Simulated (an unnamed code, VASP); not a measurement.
Two plane-wave programs on InP

```
In P
1.0
     0.01832    2.93050    2.93050
     2.93050    0.01832    2.93050
     2.94882    2.94882    0.00000
In P
1 1
Direct
  0.00000 0.00000 0.00000
  0.75000 0.75000 0.75000
```

Change from the starting cell: strain +0.0125 x Voigt [0, 0, 0, 0, 0, 1], atoms carried along.

Alike in both runs: task single point; functional r2SCAN; k mesh 8 × 8 × 8; occupations gaussian, width 0.05 eV; no spin polarisation.

```csv
,VASP,unnamed code
version,VASP 6.6.1,unnamed code
potentials or method,"VASP PAW PBE potentials, release 64 (In_d, P), cutoff 520 eV","scalar-relativistic, plane waves, PAW"
valence electrons in the cell,18,18
```

The unnamed code gave:

- gap on the k mesh at the Fermi level (eV): 1.14
- least direct gap on the mesh (eV): 1.14
- pressure (GPa): 1.7
- traceless stress, the component that is largest in VASP (GPa): -0.94
- rms of the force components (eV/Å): 0.062

Q: Which values does VASP return?

A: gap on the k mesh at the Fermi level (eV): 1.15; least direct gap on the mesh (eV): 1.15; pressure (GPa): 1.6; traceless stress, the component that is largest in VASP (GPa): -0.94; rms of the force components (eV/Å): 0.061.

VASP's potentials were made for PBE, not for r2SCAN. Atom by atom the forces differ by 0.001 eV/Å (rms over components). The functional is the same, so the differences come from potentials, cutoffs and numerics.

Time and hardware:

|  | VASP | unnamed code |
| --- | --- | --- |
| wall time | not given | 18 s |
| run on | 1 core | 1 thread |
| processor | Intel Xeon Platinum 8259CL (Skylake/Cascade Lake) | AMD EPYC (Zen 3) |
| launch command | `mpirun -np 1 vasp_std > vasp.out` | `dft run input.yaml --threads 1 --pin off --max-ram 2560MiB --backend cpu --events-out ev --progress --plain --runs-dir out` |

Each run was timed once on a shared host, so it is rough. A run may also have computed things that aren't shown. The unnamed code was a development build.
